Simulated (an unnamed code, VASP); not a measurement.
## SnSe2: VASP beside the unnamed code

POSCAR

```
SnSe2
1.0
    3.9502491198      0.0000000000      0.0000000000
   -1.9751245599      3.4210160890      0.0000000000
    0.0000000000      0.0000000000     30.0650267632
Sn Se
1 2
Direct
    0.0000000000      0.0000000000      0.2993511388
    0.3333333333      0.6666666667      0.3504234630
    0.6666666667      0.3333333333      0.2482788146
```

The input INCAR.step1:

```
SYSTEM = SnSe2
  ALGO = Normal
  DIPOL = 0.5 0.5 0.299
  EDIFF = 1E-4
  ENCUT = 520
  GGA = PE
  IDIPOL = 3
  ISMEAR = 0
  LASPH = .True.
  LCHARG = .False.
  LDIPOL = .True.
  LREAL = .False.
  LWAVE = .True.
  NBANDS = 20
  NELM = 100
  PREC = Accurate
  SIGMA = 0.01
```

The input INCAR.step2:

```
SYSTEM = SnSe2
  ALGO = Normal
  DIPOL = 0.5 0.5 0.299
  EDIFF = 1E-6
  ENCUT = 520
  IDIPOL = 3
  ISIF = 2
  ISMEAR = 0
  ISTART = 1
  LASPH = .True.
  LCHARG = .False.
  LDIPOL = .True.
  LMIXTAU = .True.
  LREAL = .False.
  LWAVE = .False.
  METAGGA = R2SCAN
  NBANDS = 20
  NELM = 100
  PREC = Accurate
  SIGMA = 0.01
```

KPOINTS

```
k-points
0
Gamma
  12 12 1
  0 0 0
```

Input for the unnamed code:

```yaml
crystal:
  lattice:
    - [3.9502491198, 0.0, 0.0]
    - [-1.9751245599, 3.421016089, 0.0]
    - [0.0, 0.0, 30.0650267632]
  atoms:
    - { symbol: Sn, position: [0.0, 0.0, 0.2993511388] }
    - { symbol: Se, position: [0.3333333333, 0.6666666667, 0.350423463] }
    - { symbol: Se, position: [0.6666666667, 0.3333333333, 0.2482788146] }
  periodic: [true, true, false]
kpoints:
  mp_grid: { grid: [12, 12, 1] }
  band_path:
    path:
      - [0.0, 0.0, 0.0]
      - [0.5, 0.0, 0.0]
      - [0.3333333333, 0.3333333333, 0.0]
      - [0.0, 0.161458, 0.0]
      - [0.0, 0.5, 0.0]
    npoints: 1
hamiltonian:
  xc: r2scan
scf:
  occupations: { method: fixed }
  n_extra_bands: 4
output:
  forces: true
  stress: true
  eigenvalues: true
```

Change from the starting cell: hydrostatic strain +3.0%.

Alike in both runs: task single point; functional r2SCAN; k mesh 12 × 12 × 1; no spin polarisation.

|  | VASP | unnamed code |
| --- | --- | --- |
| version | VASP 6.6.1 | unnamed code |
| potentials or method | VASP PAW PBE potentials, release 64 (Sn_d, Se) | plane waves, PAW |
| plane-wave cutoff (eV) | 520 | 500 |
| occupations | gaussian, width 0.01 eV | fixed |
| valence electrons in the cell | 26 | 46 |

VASP gave:

| Property | Result |
| --- | --- |
| gap on the k mesh at the Fermi level (eV) | 1.22 |
| rms of the force components (eV/Å) | 0.008 |

Question: Estimate the unnamed code's values.

Answer: gap on the k mesh at the Fermi level (eV): 1.22; rms of the force components (eV/Å): 0.003.

VASP's potentials were made for PBE, not for r2SCAN. Atom by atom the forces differ by 0.005 eV/Å (rms over components). VASP's potentials hold 26 valence electrons a cell and the unnamed code's 46, so a difference there can come from the potentials and not from the codes.

Cost of the runs:

- unnamed code: 13 s of wall time on 2 threads of an AMD EPYC 7R13 (Zen 3), started by `dft run input.yaml --threads 2 --pin off --max-ram 20275MiB --backend cpu --events-out ev --progress --plain --runs-dir out`.

Each run was timed once on a host shared with other jobs, which can slow it. A time includes anything else that the run computed. The unnamed code was a development build.
